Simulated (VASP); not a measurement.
A run of VASP 6.6.1:

INCAR

```
SYSTEM = SiP5
PREC = Accurate
ENCUT = 500
EDIFF = 1E-6
ISMEAR = 0
SIGMA = 0.1
LREAL = .FALSE.
LASPH = .TRUE.
NELM = 120
ALGO = Normal
ISIF = 2
LWAVE = .FALSE.
LCHARG = .TRUE.
GGA = PE
LELF = .TRUE.
LVHAR = .TRUE.
NBANDS = 24
GGA_COMPAT = .FALSE.
```

The input KPOINTS:

```
Automatic mesh
0
G
  6 6 2
  0 0 0
```

File POSCAR:

```
SiP5
1.0
    3.4702054888      0.0000000000      0.0000000000
   -1.7351027444      3.0052861097      0.0000000000
    0.0000000000      0.0000000000      9.4290156943
Si P
1 5
Direct
    0.0000000000      0.0000000000      0.2317224130
    0.3333333333      0.6666666667      0.4363105907
    0.6666666667      0.3333333333      0.5606786174
    0.6666666667      0.3333333333      0.1151563944
    0.0000000000      0.0000000000      0.7665851646
    0.3333333333      0.6666666667      0.8895468199
```

Potentials or basis: VASP PAW PBE potentials, release 64 (Si, P).

The run is started by

```console
$ cat potpaw_PBE.64/Si/POTCAR potpaw_PBE.64/P/POTCAR > POTCAR
$ mpirun -np 1 vasp_std > vasp.out
```

Hardware: 1 thread of Intel Xeon 8481C, on a shared host.

**Question.** Estimate the wall time of this run.

**Answer.** Run time: 46 s on 1 thread of Intel Xeon 8481C (shared host), peak memory 0.22 GiB. Counts: scf iterations 14, k points 14.
